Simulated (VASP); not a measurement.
Runs of VASP 6.6.1 on AlGaBi2. Symmetry: P-4m2, No. 115, tetragonal system. The conventional cell has a = 4.513 Å, b = 4.513 Å, c = 6.335 Å, α = 90.00°, β = 90.00°, γ = 90.00°. Within 3.6 Å of Al (site symmetry -4m2) lie 4 Bi at 2.76 Å. Bi (site symmetry 2mm) has 2 Ga at 2.76 Å and 2 Al at 2.76 Å within 3.6 Å. Within 3.6 Å of Ga (site symmetry -4m2) lie 4 Bi at 2.76 Å. 

| level | k mesh | smearing | gap on the mesh (eV) | pressure (GPa) | largest force (eV/Å) |
| --- | --- | --- | --- | --- | --- |
| PBE | 4 × 4 × 4, shifted | fermi-dirac 0.02 eV | 0.41 | (a) | 0.05 |
| PBE | 4 × 4 × 4 | fermi-dirac 0.02 eV | none | 1.7 | 0.07 |
| PBEsol | 4 × 4 × 4 | fermi-dirac 0.02 eV | none | -0.3 | - |
| PBE | 4 × 4 × 4 | methfessel-paxton 0.2 eV | none | 1.7 | 0.07 |
| PBE | 2 × 2 × 2 | fermi-dirac 0.02 eV | none | 5.0 | 0.25 |

Alike in all rows: task single point; potentials or basis VASP PAW PBE potentials, release 64 (Al, Bi_d, Ga_d); no spin polarisation; cell as given; cutoff (eV) 500.

Estimate the missing entries.

(a) 1.6.

Caveats: some runs use coarse meshes; spin-orbit coupling is left out, which moves the levels of the heavy elements; a shifted mesh leaves out Γ, where band edges can lie (at least some runs); the PAW data sets were made with another functional, which shifts forces and pressure a little (at least some runs).

A k mesh can miss the band edges, and the runs leave out spin-orbit coupling on Bi, Ga.

A gap of «none» marks levels without a gap at the run's occupations.

Wall time of the runs with 4 atoms in the input: PBE single point (4 runs), 26 to 62 s each; PBEsol single point, 70 s. They ran on one MPI rank of various AMD EPYC and Intel Xeon processors. Launch command: `mpirun -np 1 vasp_std > vasp.out`. Each time covers all that its run computed. The hosts were shared, so the times are rough.
